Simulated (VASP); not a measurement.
Set up this calculation in VASP 6.6.1, as the native input.

* Task: single point
* Functional: LDA
* Potentials or basis: VASP PAW LDA potentials, release 64 (Pt, Te)
* Cutoff: 500 eV
* k mesh: 6 × 6 × 5
* Occupations: gaussian, width 0.05 eV
* Spin: collinear spin, zero start
* Starting moments: [0.0, 0.0] μB
* Fixed moment: 0 μB
* Hubbard terms: Pt d U = 7.0 eV
* Dipole correction: no
* Further INCAR settings: ALGO = Normal; EDIFF = 1e-06; NBANDS = 19

The structure of TePt lies in POSCAR:

```
TePt
1.0
    3.9548758500      0.0000000000      0.0000000000
   -1.9774379300      3.4250229600      0.0000000000
    0.0000000000      0.0000000000      3.8597628900
Pt Te
1 1
Direct
    0.0000000000      0.0000000000      0.0000000000
    0.6666666667      0.3333333333      0.5000000000
```

These files were run (other wordings do the same):

INCAR

```
PREC = Accurate ; ENCUT = 500
EDIFF = 1E-6 ; ISMEAR = 0
SIGMA = 0.05 ; LREAL = False
LASPH = True ; NELM = 200
ALGO = Normal ; ISIF = 2
LWAVE = False ; LCHARG = False
ISPIN = 2 ; MAGMOM = 0 0
LORBIT = 11 ; NUPDOWN = 0.0
LMAXMIX = 4 ; LDAU = True
LDAUTYPE = 2 ; LDAUL = 2 -1
LDAUU = 7 0 ; LDAUJ = 0 0
LDAUPRINT = 1 ; NBANDS = 19
GGA_COMPAT = False
```

KPOINTS

```
regular mesh
0
Gamma
  6 6 5
```

Potentials or basis: VASP PAW LDA potentials, release 64 (Pt, Te).

Command:

```console
$ cat potpaw_LDA.64/Pt/POTCAR potpaw_LDA.64/Te/POTCAR > POTCAR
$ mpirun -np 1 vasp_std > vasp.out
```

Results of the run:

The pressure is -19.2 GPa and the net moment is 0.00 μB per cell. The valence electrons inside the program's atomic spheres are Pt 9.55; Te 3.15.

Caveat: the stress differs along the axes, from -24 to -17 GPa; the total moment is fixed, so each spin has its own Fermi level; the U is typed as a test and isn't derived for this compound.

It took 38 s on 1 thread of Intel Xeon 8481C, on a shared host, peak memory 0.17 GiB.
